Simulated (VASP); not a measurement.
# Cd3SnS4 (I422) in VASP: single point with PBE

Aim: the single point of Cd3SnS4 with PBE.

Everything below comes from runs of VASP 6.6.1. Logs are shortened: lines on timing, memory, paths and dates and some standing lists are left out, and cuts for length are marked.

## 1. The cell of the first run

The structure is tetragonal, space group I422 (No. 97). Conventional cell: a = 7.258 Å, b = 7.258 Å, c = 7.195 Å, α = 90.00°, β = 90.00°, γ = 90.00°. Within 3.1 Å of Cd (site symmetry 222) lie 4 S at 2.36 to 2.77 Å. Cd (site symmetry 422) has 8 S at 3.14 Å and 2 Sn at 3.60 Å and 8 Cd at 4.05 Å within 4.1 Å. Within 4.1 Å of Sn (site symmetry 422) lie 8 S at 3.14 Å and 10 Cd at 3.60 to 4.05 Å. Within 3.2 Å of S (site symmetry 2) lie 4 Cd at 2.36 to 3.14 Å and 2 Sn at 3.14 Å.

The cell was generated, and may not be a known phase.

## 2. Single point, PBE

Input file INCAR:

```
  PREC = Accurate
  ENCUT = 500
  EDIFF = 1E-6
  ISMEAR = 0
  SIGMA = 0.15
  LREAL = F
  LASPH = T
  NELM = 120
  ALGO = Normal
  ISIF = 2
  LWAVE = F
  LCHARG = F
  GGA = PE
  NBANDS = 47
  GGA_COMPAT = F
```

Input file KPOINTS:

```
Automatic mesh
0
Gamma
  3 3 3
```

Input file POSCAR:

```
Cd3SnS4
1.0
   -3.6289447144      3.6289447144      3.5974493358
    3.6289447144     -3.6289447144      3.5974493358
    3.6289447144      3.6289447144     -3.5974493358
Cd Sn S
3 1 4
Direct
    0.7500000000      0.2500000000      0.5000000000
    0.2500000000      0.7500000000      0.5000000000
    0.5000000000      0.5000000000      0.0000000000
    0.0000000000      0.0000000000      0.0000000000
    0.9802975218      0.4802975218      0.9605950436
    0.5197024782      0.0197024782      0.0394049564
    0.4802975218      0.5197024782      0.5000000000
    0.0197024782      0.9802975218      0.5000000000
```

Potentials or basis: VASP PAW PBE potentials, release 64 (Cd, Sn_d, S).

Launch:

```
$ cat potpaw_PBE.64/Cd/POTCAR potpaw_PBE.64/Sn_d/POTCAR potpaw_PBE.64/S/POTCAR > POTCAR
$ mpirun -np 1 vasp_std > vasp.out
```

OUTCAR:

```text
PREC = Accurate
   ENCUT = 500
   EDIFF = 1E-6
   ISMEAR = 0
   LREAL = F
   LASPH = T
   NELM = 120
   ISIF = 2
   GGA = PE

 ion  position               nearest neighbor table
   1  0.750  0.250  0.500-   5 2.36   6 2.36   7 2.77   8 2.77   2 3.60   2 3.60
   2  0.250  0.750  0.500-   7 2.36   8 2.36   6 2.77   5 2.77   1 3.60   1 3.60
   3  0.500  0.500  0.000-   5 3.14   6 3.14   8 3.14   7 3.14   7 3.14   8 3.14   6 3.14   5 3.14
                             4 3.60   4 3.60
   4  0.000  0.000  0.000-   5 3.14   6 3.14   7 3.14   8 3.14   8 3.14   7 3.14   5 3.14   6 3.14
                             3 3.60   3 3.60
   5  0.980  0.480  0.961-   1 2.36   2 2.77   3 3.14   4 3.14   3 3.14   4 3.14
   6  0.520  0.020  0.039-   1 2.36   2 2.77   4 3.14   3 3.14   3 3.14   4 3.14
   7  0.480  0.520  0.500-   2 2.36   1 2.77   4 3.14   3 3.14   3 3.14   4 3.14
   8  0.020  0.980  0.500-   2 2.36   1 2.77   3 3.14   4 3.14   4 3.14   3 3.14

  LATTYP: Found a body centered tetragonal cell.
 ALAT       =     7.2578894288
 C/A-ratio  =     0.9913210641

  Lattice vectors:

 A1 = (  -3.6289447144,   3.6289447144,   3.5974493358)
 A2 = (   3.6289447144,  -3.6289447144,   3.5974493358)
 A3 = (   3.6289447144,   3.6289447144,  -3.5974493358)

Analysis of symmetry for initial positions (statically):
=====================================================================
 Subroutine PRICEL returns:
 Original cell was already a primitive cell.

 Routine SETGRP: Setting up the symmetry group for a
 body centered tetragonal supercell.

 Subroutine GETGRP returns: Found  8 space group operations
 (whereof  8 operations were pure point group operations)
 out of a pool of 16 trial point group operations.

The static configuration has the point symmetry D_4 .

Analysis of symmetry for dynamics (positions and initial velocities):
=====================================================================
 Subroutine PRICEL returns:
 Original cell was already a primitive cell.

 Routine SETGRP: Setting up the symmetry group for a
 body centered tetragonal supercell.

 Subroutine GETGRP returns: Found  8 space group operations
 (whereof  8 operations were pure point group operations)
 out of a pool of 16 trial point group operations.

The dynamic configuration has the point symmetry D_4 .

 Subroutine INISYM returns: Found  8 space group operations
 (whereof  8 operations are pure point group operations),
 and found     1 'primitive' translations

----------------------------------------------------------------------------------------

                                     Primitive cell

  volume of cell :     189.5027

  direct lattice vectors                    reciprocal lattice vectors
    -3.628944714  3.628944714  3.597449336     0.000000000  0.137781101  0.138987364
     3.628944714 -3.628944714  3.597449336     0.137781101  0.000000000  0.138987364
     3.628944714  3.628944714 -3.597449336     0.137781101  0.137781101  0.000000000

  length of vectors
     6.267385516  6.267385516  6.267385516     0.195706717  0.195706717  0.194851902

  position of ions in fractional coordinates (direct lattice)
     0.750000000  0.250000000  0.500000000
     0.250000000  0.750000000  0.500000000
     0.500000000  0.500000000  0.000000000
     0.000000000  0.000000000  0.000000000
     0.980297522  0.480297522  0.960595044
     0.519702478  0.019702478  0.039404956
     0.480297522  0.519702478  0.500000000
     0.019702478  0.980297522  0.500000000

  ion indices of the primitive-cell ions
   primitive index   ion index
                 1           1
                 2           2
                 3           3
                 4           4
                 5           5
                 6           6
                 7           7
                 8           8

----------------------------------------------------------------------------------------

 KPOINTS: Automatic mesh

Automatic generation of k-mesh.
 Grid dimensions read from file:
 generate k-points for:    3    3    3

 Generating k-lattice:

  Cartesian coordinates                     Fractional coordinates (reciprocal lattice)
     0.000000000  0.045927034  0.046329121     0.333333333  0.000000000 -0.000000000
     0.045927034  0.000000000  0.046329121     0.000000000  0.333333333 -0.000000000
     0.045927034  0.045927034  0.000000000     0.000000000  0.000000000  0.333333333

  Length of vectors
     0.065235572  0.065235572  0.064950634

  Shift w.r.t. Gamma in fractional coordinates (k-lattice)
     0.000000000  0.000000000  0.000000000

 Subroutine IBZKPT returns following result:
 ===========================================

 Found      6 irreducible k-points:

 Following reciprocal coordinates:
            Coordinates               Weight
  0.000000  0.000000  0.000000      1.000000
  0.333333 -0.000000  0.000000      8.000000
  0.333333  0.333333  0.000000      8.000000
 -0.333333  0.333333  0.000000      4.000000
 -0.333333  0.333333  0.333333      4.000000
 -0.333333 -0.333333  0.333333      2.000000
   k-points           NKPTS =      6   k-points in BZ     NKDIM =      6   number of bands    NBANDS=     47
   number of dos      NEDOS =    301   number of ions     NIONS =      8
   total plane-waves  NPLWV = 110592
   dimension x,y,z NGX =    48 NGY =   48 NGZ =   48
   dimension x,y,z NGXF=    96 NGYF=   96 NGZF=   96
   ions per type =               3   1   4
   NGX,Y,Z   is equivalent  to a cutoff of  12.73, 12.73, 12.73 a.u.
   NGXF,Y,Z  is equivalent  to a cutoff of  25.46, 25.46, 25.46 a.u.
 SYSTEM =  unknown system
   PREC   = accura    normal or accurate (medium, high low for compatibility)
   ISTART =      0    job   : 0-new  1-cont  2-samecut
   ICHARG =      2    charge: 1-file 2-atom 10-const
   ISPIN  =      1    spin polarized calculation?
   LNONCOLLINEAR =      F non collinear calculations
   LSORBIT =      F    spin-orbit coupling
   LASPH  =      T    aspherical Exc in radial PAW
   ENCUT  =  500.0 eV  36.75 Ry    6.06 a.u.  11.43 11.43 11.43*2*pi/ulx,y,z
   NELM   =    120;   NELMIN=  2; NELMDL= -5     # of ELM steps
   EDIFF  = 0.1E-05   stopping-criterion for ELM
   LREAL  =      F    real-space projection
   EDIFFG = 0.1E-04   stopping-criterion for IOM
   NSW    =      0    number of steps for IOM
   IBRION =     -1    ionic relax: 0-MD 1-quasi-New 2-CG
   NFREE  =      0    steps in history (QN), initial steepest desc. (CG)
   ISIF   =      2    stress and relaxation
   ISYM   =      2    0-nonsym 1-usesym 2-fastsym
   POTIM  = 0.5000    time-step for ionic-motion
   TEBEG  =    0.0;   TEEND  =   0.0 temperature during run
   PSTRESS=    0.0 pullay stress
   NELECT =      74.0000    total number of electrons
   NUPDOWN=      -1.0000    fix difference up-down
   EMIN   =  10.00;   EMAX   =-10.00  energy-range for DOS
   EFERMI =   0.00;   METHOD = LEGACY
   ISMEAR =     0;   SIGMA  =   0.15  broadening in eV -4-tet -1-fermi 0-gaus
   EFERMI_NEDOS =   21; number of points for ismear=-14 and -15
   IALGO  =     38    algorithm
   IMIX   =      4    mixing-type and parameters
     AMIX     =   0.40;   BMIX     =  1.00
     AMIX_MAG =   1.60;   BMIX_MAG =  1.00
  volume/ion in A,a.u.               =      23.69       159.85
  Fermi-wavevector in a.u.,A,eV,Ry     =   1.196594  2.261235 19.481339  1.431838
  Thomas-Fermi vector in A             =   2.332531
   LORBIT       =      0    0 simple, 1 ext, 2 COOP (PROOUT), +10 PAW based schemes
   GGA     = PE    functional components
   LHFCALC =     F    Hartree Fock is set to
   AEXX    =    0.0000 exact exchange contribution
   IVDW    =     0    specifies the selected vdW correction
   LEPSILON=     F    determine dielectric tensor
   LRPA    =     F    only Hartree local field effects (RPA)
 non-spin polarized calculation
 Gauss-broadening in eV      SIGMA  =   0.15
  energy-cutoff  :      500.00
  volume of cell :      189.50
 maximum number of plane-waves:      4849
 NGX is ok and might be reduce to    48

 number of electron      74.0000009 magnetization

 Free energy of the ion-electron system (eV)
  ---------------------------------------------------
  ext. energy  EPLUGINS =         0.00000000
  ---------------------------------------------------
  free energy    TOTEN  =       -23.83878308 eV

  energy without entropy =      -23.82738576  energy(sigma->0) =      -23.83308442

 E-fermi :   3.1765     XC(G=0):  -9.7490

 val. band max:        3.0970191005   @ k =  -0.3333   0.3333   0.3333
 cond. band min:       3.9208827741   @ k =   0.3333  -0.0000   0.0000
 fundamental gap:      0.8238636736
 Fermi energy:         3.1764769930

 k-point     1 :       0.0000    0.0000    0.0000
  band No.  band energies     occupation
      1     -18.0603      2.00000
      2     -18.0489      2.00000
      3     -18.0489      2.00000
      4     -18.0461      2.00000
      5     -18.0364      2.00000
      6      -9.7759      2.00000
[... 39 lines left out ...]
     46       9.4931      0.00000
     47       9.7102      0.00000

 k-point     2 :       0.3333   -0.0000    0.0000
  band No.  band energies     occupation
      1     -18.0602      2.00000
      2     -18.0485      2.00000
      3     -18.0485      2.00000
      4     -18.0462      2.00000
      5     -18.0360      2.00000
      6      -9.4838      2.00000
[... 39 lines left out ...]
     46       9.2668      0.00000
     47       9.3699      0.00000

 k-point     3 :       0.3333    0.3333    0.0000
  band No.  band energies     occupation
      1     -18.0602      2.00000
      2     -18.0485      2.00000
      3     -18.0480      2.00000
      4     -18.0462      2.00000
      5     -18.0358      2.00000
      6      -9.1795      2.00000
[... 39 lines left out ...]
     46       8.5003      0.00000
     47       8.9757      0.00000

 k-point     4 :      -0.3333    0.3333    0.0000
  band No.  band energies     occupation
      1     -18.0603      2.00000
      2     -18.0490      2.00000
      3     -18.0480      2.00000
      4     -18.0462      2.00000
      5     -18.0360      2.00000
      6      -9.4532      2.00000
[... 39 lines left out ...]
     46       9.7034      0.00000
     47       9.7321      0.00000

 k-point     5 :      -0.3333    0.3333    0.3333
  band No.  band energies     occupation
      1     -18.0604      2.00000
      2     -18.0481      2.00000
      3     -18.0481      2.00000
      4     -18.0462      2.00000
      5     -18.0356      2.00000
      6      -9.1436      2.00000
[... 39 lines left out ...]
     46       8.6027      0.00000
     47       9.6110      0.00000

 k-point     6 :      -0.3333   -0.3333    0.3333
  band No.  band energies     occupation
      1     -18.0603      2.00000
      2     -18.0481      2.00000
      3     -18.0480      2.00000
      4     -18.0462      2.00000
      5     -18.0356      2.00000
      6      -9.4001      2.00000
[... 39 lines left out ...]
     46       8.4076      0.00000
     47       8.9296      0.00000

------------------------ aborting loop because EDIFF is reached ----------------------------------------

  FORCE on cell =-STRESS in cart. coord.  units (eV):
  Direction    XX          YY          ZZ          XY          YZ          ZX
  --------------------------------------------------------------------------------------
  -------------------------------------------------------------------------------------
  Total        0.6091167      0.6091167      0.0165272      0.0000000      0.0000000      0.0000000
  in kB        5.1498630      5.1498630      0.1397311      0.0000000      0.0000000      0.0000000
  external PRESSURE =       3.4798190 kB  Pullay stress =       0.0000000 kB

 VOLUME and BASIS-vectors are now :
 -----------------------------------------------------------------------------
  energy-cutoff  :      500.00
  volume of cell :      189.50
      direct lattice vectors                 reciprocal lattice vectors
    -3.628944714  3.628944714  3.597449336     0.000000000  0.137781101  0.138987364
     3.628944714 -3.628944714  3.597449336     0.137781101  0.000000000  0.138987364
     3.628944714  3.628944714 -3.597449336     0.137781101  0.137781101  0.000000000

 POSITION                                       TOTAL-FORCE (eV/Angst)
 -----------------------------------------------------------------------------------
     -0.00000      3.62894      1.79872         0.000000     -0.000000      0.000000
      3.62894     -0.00000      1.79872         0.000000     -0.000000      0.000000
      0.00000      0.00000      3.59745         0.000000     -0.000000      0.000000
      0.00000      0.00000      0.00000         0.000000      0.000000      0.000000
      1.67147      5.30042      1.79872         0.102779      0.102779      0.000000
     -1.67147      1.95747      1.79872        -0.102779     -0.102779     -0.000000
      1.95747      1.67147      1.79872        -0.102779      0.102779      0.000000
      5.30042     -1.67147      1.79872         0.102779     -0.102779     -0.000000
 -----------------------------------------------------------------------------------
    total drift:                                0.000000     -0.000000      0.000000

  FREE ENERGIE OF THE ION-ELECTRON SYSTEM (eV)
  ---------------------------------------------------
  free  energy   TOTEN  =       -23.8387830832 eV

  energy  without entropy=      -23.8273857567  energy(sigma->0) =      -23.83308442
```

It took 54 s on 1 thread of Intel Xeon (Emerald Rapids), shared host; peak memory 0.33 GiB.

Results:

```yaml
Free_energy: -23.8388 eV
Pressure: 0.3 GPa
Largest_force: 0.145 eV/Å
Band_gap_on_the_k_mesh: zero (bands 37 and 38 overlap by 0.15 eV)
```

Forces in eV/Å, atoms in the order of the input:
```
Cd   0.000  0.000  0.000
Cd   0.000  0.000  0.000
Cd   0.000  0.000  0.000
Sn   0.000  0.000  0.000
S    0.103  0.103  0.000
S   -0.103 -0.103  0.000
S   -0.103  0.103  0.000
S    0.103 -0.103  0.000
```

Levels at points of the mesh, in eV from the Fermi level:
| k point | band 33 | band 34 | band 35 | band 36 | band 37 | band 38 | band 39 | band 40 | band 41 | band 42 |
| --- | --- | --- | --- | --- | --- | --- | --- | --- | --- | --- |
| (0.00, 0.00, 0.00) | -1.54 | -1.42 | -0.99 | -0.90 | -0.50 | -0.23 | 1.38 | 1.42 | 4.62 | 4.91 |

Caveat: the k points lie up to 0.41 Å⁻¹ apart; semilocal functionals underestimate gaps, and a narrow one can read as zero; spin-orbit coupling is left out, which moves the levels of the heavy elements.

The gap in the log of VASP goes by the Fermi energy; the results here count the filled bands.